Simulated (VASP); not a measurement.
Set up this calculation in VASP 6.6.1, as the native input.

```yaml
Task: single point
Functional: LDA
Potentials_or_basis: VASP PAW LDA potentials, release 64 (In_d, Ag)
Cutoff: 500 eV
k_mesh: 14 × 14 × 14
Occupations: gaussian, width 0.15 eV
Spin: no spin polarisation
Dipole_correction: no
Further_INCAR_settings: ALGO = Normal; EDIFF = 1e-06; NBANDS = 19
```

The structure of InAg lies in POSCAR:

```
InAg
1.0
    3.3788916316      0.0000000000      0.0000000000
    0.0000000000      3.3788916316      0.0000000000
    0.0000000000      0.0000000000      3.3788916316
In Ag
1 1
Direct
    0.5000000000      0.5000000000      0.5000000000
    0.0000000000      0.0000000000      0.0000000000
```

These files were run (other wordings do the same):

INCAR

```
SYSTEM = InAg
PREC = Accurate
ENCUT = 500
EDIFF = 1E-6
ISMEAR = 0
SIGMA = 0.15
LREAL = .FALSE.
LASPH = .TRUE.
NELM = 120
ALGO = Normal
ISIF = 2
LWAVE = .FALSE.
LCHARG = .FALSE.
NBANDS = 19
GGA_COMPAT = .FALSE.
```

KPOINTS

```
regular mesh
0
G
  14 14 14
  0 0 0
```

Potentials or basis: VASP PAW LDA potentials, release 64 (In_d, Ag).

The run is started by

```sh
$ cat potpaw_LDA.64/In_d/POTCAR potpaw_LDA.64/Ag/POTCAR > POTCAR
$ mpirun -np 1 vasp_std > vasp.out
```

Results of the run:

| Property | Result |
| --- | --- |
| Pressure | 0.0 GPa |
| Band gap on the k mesh | zero (bands 12 and 13 overlap by 4.19 eV) |

Caveat: spin-orbit coupling is left out, which moves the levels of the heavy elements.

Run time: 45 s on 1 thread of Intel(R) Xeon(R) Processor (Emerald Rapids) (shared host), peak memory 0.21 GiB.
